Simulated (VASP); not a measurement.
# MnO (Fm-3m) in VASP: single point with LDA+U

Aim: the single point of MnO with LDA+U.

All numbers are computed with VASP 6.6.1; they aren't measurements. Logs are shortened: lines on timing, memory, paths and dates and some standing lists are left out, and cuts for length are marked.

**1. The cell of the first run**

It takes space group Fm-3m (No. 225, cubic). Conventional cell: a = 4.410 Å, b = 4.410 Å, c = 4.410 Å, α = 90.00°, β = 90.00°, γ = 90.00°. Within 2.9 Å of Mn (site symmetry m-3m) lie 6 O at 2.21 Å. O (site symmetry m-3m) has 6 Mn at 2.21 Å within 2.9 Å.

**2. Single point, LDA+U, collinear spin, ferromagnetic start**

INCAR reads:

```
PREC = Accurate
ENCUT = 600
EDIFF = 1E-6
ISMEAR = -1
SIGMA = 0.03
LREAL = F
LASPH = T
NELM = 200
ALGO = Normal
ISIF = 2
LWAVE = F
LCHARG = T
ISPIN = 2
MAGMOM = 4.5 0
LORBIT = 11
LMAXMIX = 4
LDAU = T
LDAUTYPE = 2
LDAUL = 2 -1
LDAUU = 6.4 0
LDAUJ = 0 0
LDAUPRINT = 1
GGA = CA
LELF = T
LVHAR = T
NBANDS = 20
GGA_COMPAT = F
```

KPOINTS reads:

```
regular mesh
0
Gamma
  8 8 8
```

POSCAR reads:

```
MnO
1.0
    0.0000000000      2.2050000000      2.2050000000
    2.2050000000      0.0000000000      2.2050000000
    2.2050000000      2.2050000000      0.0000000000
Mn O
1 1
Direct
    0.0000000000      0.0000000000      0.0000000000
    0.5000000000      0.5000000000      0.5000000000
```

Potentials or basis: VASP PAW LDA potentials, release 64 (Mn_pv, O).

On the command line:

```sh
cat potpaw_LDA.64/Mn_pv/POTCAR potpaw_LDA.64/O/POTCAR > POTCAR
mpirun -np 1 vasp_std > vasp.out
```

OUTCAR:

```text
PREC = Accurate
   ENCUT = 600
   EDIFF = 1E-6
   ISMEAR = -1
   LREAL = F
   LASPH = T
   NELM = 200
   ISIF = 2
   ISPIN = 2
   LORBIT = 11
   GGA = CA

 ion  position               nearest neighbor table
   1  0.000  0.000  0.000-   2 2.21   2 2.21   2 2.21   2 2.21   2 2.21   2 2.21
   2  0.500  0.500  0.500-   1 2.21   1 2.21   1 2.21   1 2.21   1 2.21   1 2.21

  LATTYP: Found a face centered cubic cell.
 ALAT       =     4.4100000000

  Lattice vectors:

 A1 = (   0.0000000000,   2.2050000000,   2.2050000000)
 A2 = (   2.2050000000,   0.0000000000,   2.2050000000)
 A3 = (   2.2050000000,   2.2050000000,   0.0000000000)

Analysis of symmetry for initial positions (statically):
=====================================================================
 Subroutine PRICEL returns:
 Original cell was already a primitive cell.

 Routine SETGRP: Setting up the symmetry group for a
 face centered cubic supercell.

 Subroutine GETGRP returns: Found 48 space group operations
 (whereof 48 operations were pure point group operations)
 out of a pool of 48 trial point group operations.

The static configuration has the point symmetry O_h .

Analysis of symmetry for dynamics (positions and initial velocities):
=====================================================================
 Subroutine PRICEL returns:
 Original cell was already a primitive cell.

 Routine SETGRP: Setting up the symmetry group for a
 face centered cubic supercell.

 Subroutine GETGRP returns: Found 48 space group operations
 (whereof 48 operations were pure point group operations)
 out of a pool of 48 trial point group operations.

The dynamic configuration has the point symmetry O_h .

Analysis of structural, dynamic, and magnetic symmetry:
=====================================================================
 Subroutine PRICEL returns:
 Original cell was already a primitive cell.

 Routine SETGRP: Setting up the symmetry group for a
 face centered cubic supercell.

 Subroutine GETGRP returns: Found 48 space group operations
 (whereof 48 operations were pure point group operations)
 out of a pool of 48 trial point group operations.

The overall configuration has the point symmetry O_h .

 Subroutine INISYM returns: Found 48 space group operations
 (whereof 48 operations are pure point group operations),
 and found     1 'primitive' translations

----------------------------------------------------------------------------------------

                                     Primitive cell

  volume of cell :      21.4415

  direct lattice vectors                    reciprocal lattice vectors
     0.000000000  2.205000000  2.205000000    -0.226757370  0.226757370  0.226757370
     2.205000000  0.000000000  2.205000000     0.226757370 -0.226757370  0.226757370
     2.205000000  2.205000000  0.000000000     0.226757370  0.226757370 -0.226757370

  length of vectors
     3.118340905  3.118340905  3.118340905     0.392755285  0.392755285  0.392755285

  position of ions in fractional coordinates (direct lattice)
     0.000000000  0.000000000  0.000000000
     0.500000000  0.500000000  0.500000000

  ion indices of the primitive-cell ions
   primitive index   ion index
                 1           1
                 2           2

----------------------------------------------------------------------------------------

 KPOINTS: regular mesh

Automatic generation of k-mesh.
 Grid dimensions read from file:
 generate k-points for:    8    8    8

[... 62 lines left out ...]
   NELM   =    200;   NELMIN=  2; NELMDL= -5     # of ELM steps
   EDIFF  = 0.1E-05   stopping-criterion for ELM
   LREAL  =      F    real-space projection
   EDIFFG = 0.1E-04   stopping-criterion for IOM
   NSW    =      0    number of steps for IOM
   IBRION =     -1    ionic relax: 0-MD 1-quasi-New 2-CG
   NFREE  =      0    steps in history (QN), initial steepest desc. (CG)
   ISIF   =      2    stress and relaxation
   ISYM   =      2    0-nonsym 1-usesym 2-fastsym
   POTIM  = 0.5000    time-step for ionic-motion
   TEBEG  =    0.0;   TEEND  =   0.0 temperature during run
   PSTRESS=    0.0 pullay stress
   NELECT =      19.0000    total number of electrons
   NUPDOWN=      -1.0000    fix difference up-down
   EMIN   =  10.00;   EMAX   =-10.00  energy-range for DOS
   EFERMI =   0.00;   METHOD = LEGACY
   ISMEAR =    -1;   SIGMA  =   0.03  broadening in eV -4-tet -1-fermi 0-gaus
   EFERMI_NEDOS =   21; number of points for ismear=-14 and -15
   IALGO  =     38    algorithm
   IMIX   =      4    mixing-type and parameters
     AMIX     =   0.40;   BMIX     =  1.00
     AMIX_MAG =   1.60;   BMIX_MAG =  1.00
  volume/ion in A,a.u.               =      10.72        72.35
  Fermi-wavevector in a.u.,A,eV,Ry     =   1.572440  2.971481 33.641327  2.472568
  Thomas-Fermi vector in A             =   2.673874
   LORBIT       =     11    0 simple, 1 ext, 2 COOP (PROOUT), +10 PAW based schemes
 LDA+U is selected, type is set to LDAUTYPE =  2
   angular momentum for each species LDAUL =     2   -1
   U (eV)           for each species LDAUU =   6.4  0.0
   J (eV)           for each species LDAUJ =   0.0  0.0
   GGA     = CA    functional components
   LHFCALC =     F    Hartree Fock is set to
   AEXX    =    0.0000 exact exchange contribution
   IVDW    =     0    specifies the selected vdW correction
   LEPSILON=     F    determine dielectric tensor
   LRPA    =     F    only Hartree local field effects (RPA)
 spin polarized calculation
  energy-cutoff  :      600.00
  volume of cell :       21.44
 maximum number of plane-waves:       725
 NGX is ok and might be reduce to    28

atom =   1  type =  1  l = 2

 onsite density matrix

spin component  1

  0.9457 -0.0000 -0.0000  0.0000 -0.0000
 -0.0000  0.9457 -0.0000  0.0000 -0.0000
 -0.0000 -0.0000  0.9850  0.0000 -0.0000
  0.0000  0.0000  0.0000  0.9457 -0.0000
 -0.0000 -0.0000 -0.0000 -0.0000  0.9850

spin component  2

  0.0181  0.0000  0.0000  0.0000  0.0000
  0.0000  0.0181  0.0000  0.0000  0.0000
  0.0000  0.0000  0.0690 -0.0000  0.0000
  0.0000  0.0000 -0.0000  0.0181  0.0000
  0.0000  0.0000  0.0000  0.0000  0.0690

 occupancies and eigenvectors

  o =  0.0181  v =  0.0000  0.0000  0.0000  0.0000  0.0000 -0.0025  0.0078  0.0000  1.0000 -0.0000      0.0000  0.0000  0.0000  0.0000  0.0000  0.0000  0.0000  0.0000  0.0000  0.0000
  o =  0.0181  v =  0.0000  0.0000  0.0000  0.0000  0.0000  0.0001 -1.0000 -0.0000  0.0078  0.0000      0.0000  0.0000  0.0000  0.0000  0.0000  0.0000  0.0000  0.0000  0.0000  0.0000
  o =  0.0181  v =  0.0000  0.0000  0.0000  0.0000  0.0000  1.0000  0.0001 -0.0000  0.0025 -0.0000      0.0000  0.0000  0.0000  0.0000  0.0000  0.0000  0.0000  0.0000  0.0000  0.0000
  o =  0.0690  v =  0.0000  0.0000  0.0000  0.0000  0.0000  0.0000  0.0000  0.5644 -0.0000 -0.8255      0.0000  0.0000  0.0000  0.0000  0.0000  0.0000  0.0000  0.0000  0.0000  0.0000
  o =  0.0690  v =  0.0000  0.0000  0.0000  0.0000  0.0000 -0.0000 -0.0000 -0.8255  0.0000 -0.5644      0.0000  0.0000  0.0000  0.0000  0.0000  0.0000  0.0000  0.0000  0.0000  0.0000
  o =  0.9457  v =  1.0000  0.0000  0.0000  0.0000  0.0000  0.0000  0.0000  0.0000  0.0000  0.0000      0.0000  0.0000  0.0000  0.0000  0.0000  0.0000  0.0000  0.0000  0.0000  0.0000
  o =  0.9457  v =  0.0000  0.2983 -0.0000  0.9545 -0.0000  0.0000  0.0000  0.0000  0.0000  0.0000      0.0000  0.0000  0.0000  0.0000  0.0000  0.0000  0.0000  0.0000  0.0000  0.0000
  o =  0.9457  v =  0.0000 -0.9545 -0.0000  0.2983  0.0000  0.0000  0.0000  0.0000  0.0000  0.0000      0.0000  0.0000  0.0000  0.0000  0.0000  0.0000  0.0000  0.0000  0.0000  0.0000
  o =  0.9850  v =  0.0000  0.0000 -0.9897 -0.0000  0.1432  0.0000  0.0000  0.0000  0.0000  0.0000      0.0000  0.0000  0.0000  0.0000  0.0000  0.0000  0.0000  0.0000  0.0000  0.0000
  o =  0.9850  v =  0.0000 -0.0000 -0.1432 -0.0000 -0.9897  0.0000  0.0000  0.0000  0.0000  0.0000      0.0000  0.0000  0.0000  0.0000  0.0000  0.0000  0.0000  0.0000  0.0000  0.0000

 number of electron      19.0000005 magnetization       5.0000324

 Free energy of the ion-electron system (eV)
  ---------------------------------------------------
  ext. energy  EPLUGINS =         0.00000000
  ---------------------------------------------------
  free energy    TOTEN  =       -16.03252956 eV

  energy without entropy =      -16.03252955  energy(sigma->0) =      -16.03252955

 E-fermi :   6.9942     XC(G=0): -12.4545

 val. band max:        6.5757424086   @ k =   0.5000   0.0000   0.0000
 cond. band min:       7.3401560000   @ k =   0.0000   0.0000   0.0000
 fundamental gap:      0.7644135915
 Fermi energy:         6.9942376028

 spin component 1

 k-point     1 :       0.0000    0.0000    0.0000
  band No.  band energies     occupation
      1     -42.2449      1.00000
      2     -42.2449      1.00000
      3     -42.2449      1.00000
      4     -12.3091      1.00000
      5       1.8114      1.00000
      6       1.8114      1.00000
[... 1097 lines left out ...]
     19      33.1399      0.00000
     20      33.2852      0.00000

 [... further k-points ...]

------------------------ aborting loop because EDIFF is reached ----------------------------------------

  FORCE on cell =-STRESS in cart. coord.  units (eV):
  Direction    XX          YY          ZZ          XY          YZ          ZX
  --------------------------------------------------------------------------------------
  -------------------------------------------------------------------------------------
  Total        0.0007940      0.0007940      0.0007940      0.0000000      0.0000000      0.0000000
  in kB        0.0593326      0.0593326      0.0593326      0.0000000      0.0000000      0.0000000
  external PRESSURE =       0.0593326 kB  Pullay stress =       0.0000000 kB

 VOLUME and BASIS-vectors are now :
 -----------------------------------------------------------------------------
  energy-cutoff  :      600.00
  volume of cell :       21.44
      direct lattice vectors                 reciprocal lattice vectors
     0.000000000  2.205000000  2.205000000    -0.226757370  0.226757370  0.226757370
     2.205000000  0.000000000  2.205000000     0.226757370 -0.226757370  0.226757370
     2.205000000  2.205000000  0.000000000     0.226757370  0.226757370 -0.226757370

 POSITION                                       TOTAL-FORCE (eV/Angst)
 -----------------------------------------------------------------------------------
      0.00000      0.00000      0.00000         0.000000     -0.000000     -0.000000
      2.20500      2.20500      2.20500        -0.000000      0.000000      0.000000
 -----------------------------------------------------------------------------------
    total drift:                                0.000000      0.000000      0.000000

  FREE ENERGIE OF THE ION-ELECTRON SYSTEM (eV)
  ---------------------------------------------------
  free  energy   TOTEN  =       -16.0325295620 eV

  energy  without entropy=      -16.0325295458  energy(sigma->0) =      -16.03252955

 total charge

# of ion       s       p       d       tot
------------------------------------------
    1        0.221   6.200   4.978  11.399
    2        1.538   3.455   0.000   4.993
--------------------------------------------------
tot          1.759   9.655   4.978  16.392

 magnetization (x)

# of ion       s       p       d       tot
------------------------------------------
    1        0.027   0.022   4.605   4.653
    2        0.019   0.113   0.000   0.132
--------------------------------------------------
tot          0.046   0.135   4.605   4.785
```

It took 55 s on 1 thread of Intel Xeon 8481C, shared host; peak memory 0.16 GiB.

Results:

```
Free energy                                           : -16.0325 eV
Pressure                                              : 0.0 GPa
Band gap on the k mesh                                : 0.76 eV (least direct gap 2.92 eV)
Net moment                                            : 5.00 μB per cell
Site moments                                          : Mn +4.65; O +0.13 μB
Valence electrons inside the program's atomic spheres : Mn 11.40; O 4.99
```

Levels at points of the mesh, in eV from the valence-band top:
Spin up:
| k point | band 8 | band 9 | band 10 | band 11 | band 12 | band 13 | band 14 | band 15 | band 16 | band 17 |
| --- | --- | --- | --- | --- | --- | --- | --- | --- | --- | --- |
| (0.00, 0.00, 0.00) | -4.55 | -4.55 | -2.51 | -2.51 | -2.51 | 0.76 | 14.92 | 16.25 | 16.25 | 16.25 |
| (0.50, 0.00, 0.00) | -3.95 | -3.95 | -2.84 | 0.00 | 0.00 | 4.52 | 8.99 | 12.87 | 12.87 | 19.00 |
| (0.50, 0.50, 0.00) | -3.68 | -3.68 | -3.63 | -3.63 | -3.55 | 6.08 | 9.10 | 10.34 | 14.89 | 14.89 |
Spin down:
```csv
k point,band 3,band 4,band 5,band 6,band 7,band 8,band 9,band 10,band 11,band 12
"(0.00, 0.00, 0.00)",-44.24,-18.48,-2.16,-2.16,-2.16,1.85,4.14,4.14,4.14,4.83
"(0.50, 0.00, 0.00)",-44.25,-17.38,-6.30,-3.30,-3.30,5.25,5.48,5.72,5.72,7.05
"(0.50, 0.50, 0.00)",-44.28,-17.34,-5.42,-3.20,-3.20,1.97,5.56,5.57,6.33,6.33
```

Eigenvalues of the final occupation matrices:
| site | spin | trace | eigenvalues |
| --- | --- | --- | --- |
| site 1 d | 1 | 4.81 | 0.95 0.95 0.95 0.98 0.98 |
| site 1 d | 2 | 0.19 | 0.02 0.02 0.02 0.07 0.07 |

Caveat: a cell with one magnetic atom can't hold antiferromagnetic order, which such compounds often take. A k mesh can miss the band edges.
